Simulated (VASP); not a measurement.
# SrLaMg6 in VASP: further runs

Runs on SrLaMg6. Level: PBE. Tasks: single point.

All numbers are computed with VASP 6.6.1; they aren't measurements. Logs are shortened: lines on timing, memory, paths and dates and some standing lists are left out, and cuts for length are marked.

## 1. The cell of the first run

The structure is orthorhombic, space group Amm2 (No. 38). The conventional cell has a = 5.464 Å, b = 7.548 Å, c = 11.753 Å, α = 90.00°, β = 90.00°, γ = 90.00°. La (site symmetry mm2) has 12 Mg at 3.41 to 4.46 Å and 2 Sr at 3.77 Å within 4.5 Å. Within 4.7 Å of Sr (site symmetry mm2) lie 12 Mg at 3.44 to 4.63 Å and 2 La at 3.77 Å. Mg (site symmetry mm2) has 10 Mg at 3.20 to 3.79 Å and 2 Sr at 3.55 Å within 4.2 Å. Mg (site symmetry mm2) has 10 Mg at 3.36 to 3.78 Å and 2 La at 3.52 Å within 4.4 Å. Mg (site symmetry m) has 8 Mg at 3.20 to 3.87 Å and 2 La at 3.42 Å and 2 Sr at 3.49 Å within 4.2 Å. Mg (site symmetry m) has 8 Mg at 3.33 to 3.85 Å and 2 La at 3.41 to 3.58 Å and 2 Sr at 3.44 to 3.55 Å within 4.4 Å.

## 2. Single point, PBE

Contents of INCAR:

```
SYSTEM = SrLaMg6
PREC = Accurate
ENCUT = 520
EDIFF = 1E-6
ISMEAR = -1
SIGMA = 0.05
LREAL = .FALSE.
LASPH = .TRUE.
NELM = 80
ALGO = Fast
ISIF = 2
LWAVE = .FALSE.
LCHARG = .TRUE.
GGA = PE
LELF = .TRUE.
LVHAR = .TRUE.
NBANDS = 26
```

Contents of KPOINTS:

```
regular mesh
0
G
  5 5 5
  0 0 0
```

Contents of POSCAR:

```
SrLaMg6
1.0
    5.4637923751      0.0000000000      0.0000000000
    0.0000000000      3.7739980095      5.8765854307
    0.0000000000     -3.7739980095      5.8765854307
La Sr Mg
1 1 6
Direct
    0.5000000000      0.8452680000      0.8452680000
    0.5000000000      0.3379670000      0.3379670000
    0.0000000000      0.1455890000      0.1455890000
    0.0000000000      0.6564990000      0.6564990000
    0.0000000000      0.6789860000      0.1668880000
    0.0000000000      0.1668880000      0.6789860000
    0.5000000000      0.8293720000      0.3394360000
    0.5000000000      0.3394360000      0.8293720000
```

Potentials or basis: VASP PAW PBE potentials, release 64 (La, Sr_sv, Mg).

Started as:

```sh
> cat potpaw_PBE.64/La/POTCAR potpaw_PBE.64/Sr_sv/POTCAR potpaw_PBE.64/Mg/POTCAR > POTCAR
> mpirun -np 1 vasp_std > vasp.out
```

OUTCAR:

```text
SYSTEM = SrLaMg6
   PREC = Accurate
   ENCUT = 520
   EDIFF = 1E-6
   ISMEAR = -1
   LREAL = .FALSE.
   LASPH = .TRUE.
   NELM = 80
   ISIF = 2
   GGA = PE

 ion  position               nearest neighbor table
   1  0.500  0.845  0.845-   7 3.41   8 3.41   5 3.42   6 3.42   5 3.42   6 3.42   4 3.52   4 3.52
                             8 3.58   7 3.58   2 3.77   2 3.77
   2  0.500  0.338  0.338-   7 3.44   8 3.44   5 3.49   6 3.49   5 3.49   6 3.49   3 3.55   3 3.55
                             7 3.55   8 3.55   1 3.77   1 3.77
   3  0.000  0.146  0.146-   5 3.20   6 3.20   7 3.42   8 3.42   7 3.42   8 3.42   2 3.55   2 3.55

   4  0.000  0.656  0.656-   5 3.36   6 3.36   7 3.41   8 3.41   7 3.41   8 3.41   1 3.52   1 3.52
                             6 3.63   5 3.63
   5  0.000  0.679  0.167-   3 3.20   7 3.33   7 3.33   4 3.36   1 3.42   1 3.42   2 3.49   2 3.49
                             4 3.63
   6  0.000  0.167  0.679-   3 3.20   8 3.33   8 3.33   4 3.36   1 3.42   1 3.42   2 3.49   2 3.49
                             4 3.63
   7  0.500  0.829  0.339-   5 3.33   5 3.33   4 3.41   4 3.41   1 3.41   3 3.42   3 3.42   2 3.44
                             2 3.55   1 3.58
   8  0.500  0.339  0.829-   6 3.33   6 3.33   4 3.41   4 3.41   1 3.41   3 3.42   3 3.42   2 3.44
                             2 3.55   1 3.58

  LATTYP: Found a base centered orthorhombic cell.
 ALAT       =     7.5479960190
 B/A-ratio  =     1.5571246768
 C/A-ratio  =     0.7238732455

  Lattice vectors:

 A1 = (   0.0000000000,   3.7739980095,  -5.8765854307)
 A2 = (   0.0000000000,   3.7739980095,   5.8765854307)
 A3 = (   5.4637923751,   0.0000000000,   0.0000000000)

Analysis of symmetry for initial positions (statically):
=====================================================================
 Subroutine PRICEL returns:
 Original cell was already a primitive cell.

 Routine SETGRP: Setting up the symmetry group for a
 base centered orthorhombic supercell.

 Subroutine GETGRP returns: Found  4 space group operations
 (whereof  4 operations were pure point group operations)
 out of a pool of  8 trial point group operations.

The static configuration has the point symmetry C_2v.

Analysis of symmetry for dynamics (positions and initial velocities):
=====================================================================
 Subroutine PRICEL returns:
 Original cell was already a primitive cell.

 Routine SETGRP: Setting up the symmetry group for a
 base centered orthorhombic supercell.

 Subroutine GETGRP returns: Found  4 space group operations
 (whereof  4 operations were pure point group operations)
 out of a pool of  8 trial point group operations.

The dynamic configuration has the point symmetry C_2v.

 Subroutine INISYM returns: Found  4 space group operations
 (whereof  4 operations are pure point group operations),
 and found     1 'primitive' translations

----------------------------------------------------------------------------------------

                                     Primitive cell

  volume of cell :     242.3544

  direct lattice vectors                    reciprocal lattice vectors
     5.463792375  0.000000000  0.000000000     0.183023060  0.000000000  0.000000000
     0.000000000  3.773998010  5.876585431     0.000000000  0.132485496  0.085083422
     0.000000000 -3.773998010  5.876585431     0.000000000 -0.132485496  0.085083422

  length of vectors
     5.463792375  6.984075980  6.984075980     0.183023060  0.157453471  0.157453471

  position of ions in fractional coordinates (direct lattice)
     0.500000000  0.845268000  0.845268000
     0.500000000  0.337967000  0.337967000
     0.000000000  0.145589000  0.145589000
     0.000000000  0.656499000  0.656499000
     0.000000000  0.678986000  0.166888000
     0.000000000  0.166888000  0.678986000
     0.500000000  0.829372000  0.339436000
     0.500000000  0.339436000  0.829372000

  ion indices of the primitive-cell ions
   primitive index   ion index
                 1           1
                 2           2
                 3           3
                 4           4
                 5           5
                 6           6
                 7           7
                 8           8

----------------------------------------------------------------------------------------

 KPOINTS: regular mesh

Automatic generation of k-mesh.
 Grid dimensions read from file:
 generate k-points for:    5    5    5

 Generating k-lattice:

  Cartesian coordinates                     Fractional coordinates (reciprocal lattice)
     0.036604612  0.000000000  0.000000000     0.200000000  0.000000000  0.000000000
     0.000000000  0.026497099  0.017016684     0.000000000  0.200000000  0.000000000
     0.000000000 -0.026497099  0.017016684     0.000000000  0.000000000  0.200000000

  Length of vectors
     0.036604612  0.031490694  0.031490694

  Shift w.r.t. Gamma in fractional coordinates (k-lattice)
     0.000000000  0.000000000  0.000000000

 Subroutine IBZKPT returns following result:
 ===========================================

 Found     27 irreducible k-points:

 Following reciprocal coordinates:
            Coordinates               Weight
  0.000000  0.000000  0.000000      1.000000
  0.200000  0.000000  0.000000      2.000000
  0.400000  0.000000  0.000000      2.000000
  0.000000  0.200000 -0.000000      4.000000
  0.200000  0.200000 -0.000000      8.000000
  0.400000  0.200000 -0.000000      8.000000
[... 16 lines left out ...]
  0.200000  0.400000  0.400000      4.000000
  0.400000  0.400000  0.400000      4.000000
 [... further k-points ...]
   k-points           NKPTS =     27   k-points in BZ     NKDIM =     27   number of bands    NBANDS=     26
   number of dos      NEDOS =    301   number of ions     NIONS =      8
   total plane-waves  NPLWV = 122472
   dimension x,y,z NGX =    42 NGY =   54 NGZ =   54
   dimension x,y,z NGXF=    84 NGYF=  108 NGZF=  108
   ions per type =               1   1   6
   NGX,Y,Z   is equivalent  to a cutoff of  12.78, 12.85, 12.85 a.u.
   NGXF,Y,Z  is equivalent  to a cutoff of  25.56, 25.71, 25.71 a.u.
 SYSTEM =  SrLaMg6
   PREC   = accura    normal or accurate (medium, high low for compatibility)
   ISTART =      0    job   : 0-new  1-cont  2-samecut
   ICHARG =      2    charge: 1-file 2-atom 10-const
   ISPIN  =      1    spin polarized calculation?
   LNONCOLLINEAR =      F non collinear calculations
   LSORBIT =      F    spin-orbit coupling
   LASPH  =      T    aspherical Exc in radial PAW
   ENCUT  =  520.0 eV  38.22 Ry    6.18 a.u.  10.16 12.99 12.99*2*pi/ulx,y,z
   NELM   =     80;   NELMIN=  2; NELMDL= -5     # of ELM steps
   EDIFF  = 0.1E-05   stopping-criterion for ELM
   LREAL  =      F    real-space projection
   EDIFFG = 0.1E-04   stopping-criterion for IOM
   NSW    =      0    number of steps for IOM
   IBRION =     -1    ionic relax: 0-MD 1-quasi-New 2-CG
   NFREE  =      0    steps in history (QN), initial steepest desc. (CG)
   ISIF   =      2    stress and relaxation
   ISYM   =      2    0-nonsym 1-usesym 2-fastsym
   POTIM  = 0.5000    time-step for ionic-motion
   TEBEG  =    0.0;   TEEND  =   0.0 temperature during run
   PSTRESS=    0.0 pullay stress
   NELECT =      33.0000    total number of electrons
   NUPDOWN=      -1.0000    fix difference up-down
   EMIN   =  10.00;   EMAX   =-10.00  energy-range for DOS
   EFERMI =   0.00;   METHOD = LEGACY
   ISMEAR =    -1;   SIGMA  =   0.05  broadening in eV -4-tet -1-fermi 0-gaus
   EFERMI_NEDOS =   21; number of points for ismear=-14 and -15
   IALGO  =     68    algorithm
   IMIX   =      4    mixing-type and parameters
     AMIX     =   0.40;   BMIX     =  1.00
     AMIX_MAG =   1.60;   BMIX_MAG =  1.00
  volume/ion in A,a.u.               =      30.29       204.44
  Fermi-wavevector in a.u.,A,eV,Ry     =   0.842227  1.591578  9.651243  0.709346
  Thomas-Fermi vector in A             =   1.956899
   LORBIT       =      0    0 simple, 1 ext, 2 COOP (PROOUT), +10 PAW based schemes
   GGA     = PE    functional components
   LHFCALC =     F    Hartree Fock is set to
   AEXX    =    0.0000 exact exchange contribution
   IVDW    =     0    specifies the selected vdW correction
   LEPSILON=     F    determine dielectric tensor
   LRPA    =     F    only Hartree local field effects (RPA)
 non-spin polarized calculation
 RMM-DIIS sequential band-by-band and
  energy-cutoff  :      520.00
  volume of cell :      242.35
 maximum number of plane-waves:      6544
 NGX is ok and might be reduce to    42

 number of electron      33.0000001 magnetization

 Free energy of the ion-electron system (eV)
  ---------------------------------------------------
  ext. energy  EPLUGINS =         0.00000000
  ---------------------------------------------------
  free energy    TOTEN  =       -15.10988120 eV

  energy without entropy =      -15.05962033  energy(sigma->0) =      -15.08475076

 E-fermi :   2.7297     XC(G=0):  -8.2551

 val. band max:        2.7202792531   @ k =   0.2000  -0.2000   0.2000
 cond. band min:       2.7298087260   @ k =   0.2000   0.4000   0.2000
 fundamental gap:      0.0095294730
 Fermi energy:         2.7296911292

 k-point     1 :       0.0000    0.0000    0.0000
  band No.  band energies     occupation
      1     -32.9083      2.00000
      2     -30.2911      2.00000
      3     -15.0216      2.00000
      4     -14.9784      2.00000
      5     -14.9673      2.00000
      6     -14.0010      2.00000
[... 18 lines left out ...]
     25       4.3570      0.00000
     26       4.4348      0.00000

 k-point     2 :       0.2000    0.0000    0.0000
  band No.  band energies     occupation
      1     -32.9083      2.00000
      2     -30.2910      2.00000
      3     -15.0210      2.00000
      4     -14.9781      2.00000
      5     -14.9710      2.00000
      6     -14.0095      2.00000
[... 18 lines left out ...]
     25       4.3312      0.00000
     26       4.4206      0.00000

 k-point     3 :       0.4000    0.0000    0.0000
  band No.  band energies     occupation
      1     -32.9082      2.00000
      2     -30.2907      2.00000
      3     -15.0202      2.00000
      4     -14.9775      2.00000
      5     -14.9771      2.00000
      6     -14.0231      2.00000
[... 18 lines left out ...]
     25       4.3656      0.00000
     26       4.4541      0.00000

 k-point     4 :       0.0000    0.2000   -0.0000
  band No.  band energies     occupation
      1     -32.9083      2.00000
      2     -30.2912      2.00000
      3     -15.0040      2.00000
      4     -14.9784      2.00000
      5     -14.9670      2.00000
      6     -14.0014      2.00000
[... 18 lines left out ...]
     25       4.3244      0.00000
     26       4.4209      0.00000
[... 496 lines left out ...]
      1     -32.9083      2.00000
      2     -30.2911      2.00000
      3     -15.0223      2.00000
      4     -14.9800      2.00000
      5     -14.9672      2.00000
      6     -14.0009      2.00000
[... 18 lines left out ...]
     25       4.3323      0.00000
     26       4.5225      0.00000

 k-point    23 :       0.2000    0.4000    0.4000
  band No.  band energies     occupation
      1     -32.9083      2.00000
      2     -30.2909      2.00000
      3     -15.0218      2.00000
      4     -14.9796      2.00000
      5     -14.9710      2.00000
      6     -14.0094      2.00000
[... 18 lines left out ...]
     25       4.3358      0.00000
     26       4.3720      0.00000

 k-point    24 :       0.4000    0.4000    0.4000
  band No.  band energies     occupation
      1     -32.9082      2.00000
      2     -30.2907      2.00000
      3     -15.0209      2.00000
      4     -14.9790      2.00000
      5     -14.9770      2.00000
      6     -14.0230      2.00000
[... 18 lines left out ...]
     25       4.3288      0.00000
     26       4.3483      0.00000

 [... further k-points ...]

------------------------ aborting loop because EDIFF is reached ----------------------------------------

  FORCE on cell =-STRESS in cart. coord.  units (eV):
  Direction    XX          YY          ZZ          XY          YZ          ZX
  --------------------------------------------------------------------------------------
  -------------------------------------------------------------------------------------
  Total       -1.8085750     -1.1540749     -1.6712529      0.0000000      0.0000000      0.0000000
  in kB      -11.9562835     -7.6294580    -11.0484630      0.0000000      0.0000000      0.0000000
  external PRESSURE =     -10.2114015 kB  Pullay stress =       0.0000000 kB

 VOLUME and BASIS-vectors are now :
 -----------------------------------------------------------------------------
  energy-cutoff  :      520.00
  volume of cell :      242.35
      direct lattice vectors                 reciprocal lattice vectors
     5.463792375  0.000000000  0.000000000     0.183023060  0.000000000  0.000000000
     0.000000000  3.773998010  5.876585431     0.000000000  0.132485496  0.085083422
     0.000000000 -3.773998010  5.876585431     0.000000000 -0.132485496  0.085083422

 POSITION                                       TOTAL-FORCE (eV/Angst)
 -----------------------------------------------------------------------------------
      2.73190      0.00000      9.93458         0.000000     -0.000000      0.091854
      2.73190      0.00000      3.97218         0.000000     -0.000000      0.014132
      0.00000      0.00000      1.71113         0.000000     -0.000000     -0.137582
      0.00000      0.00000      7.71594         0.000000     -0.000000     -0.025806
      0.00000      1.93266      4.97085         0.000000      0.041260     -0.027814
      0.00000     -1.93266      4.97085         0.000000     -0.041260     -0.027814
      2.73190      1.84902      6.86860         0.000000     -0.059727      0.056514
      2.73190     -1.84902      6.86860         0.000000      0.059727      0.056514
 -----------------------------------------------------------------------------------
    total drift:                                0.000000      0.000000      0.003105

  FREE ENERGIE OF THE ION-ELECTRON SYSTEM (eV)
  ---------------------------------------------------
  free  energy   TOTEN  =       -15.1098811955 eV

  energy  without entropy=      -15.0596203326  energy(sigma->0) =      -15.08475076
```

It took 9.1 min on 1 thread of Intel Xeon Platinum 8488C (Sapphire Rapids), shared host; peak memory 0.49 GiB.

What came out:

| Quantity | Value |
| --- | --- |
| Free energy | -15.1099 eV |
| Pressure | -1.0 GPa |
| Largest force | 0.138 eV/Å |
| Band gap on the k mesh | zero (an odd number of electrons rules out a gap without spin polarisation) |

Forces in eV/Å, atoms in the order of the input:
```
La   0.000  0.000  0.092
Sr   0.000  0.000  0.014
Mg   0.000  0.000 -0.138
Mg   0.000  0.000 -0.026
Mg   0.000  0.041 -0.028
Mg   0.000 -0.041 -0.028
Mg   0.000 -0.060  0.057
Mg   0.000  0.060  0.057
```

Caveat: spin-orbit coupling is left out, which moves the levels of the heavy elements.

(Part 1 of 2 ends here.)
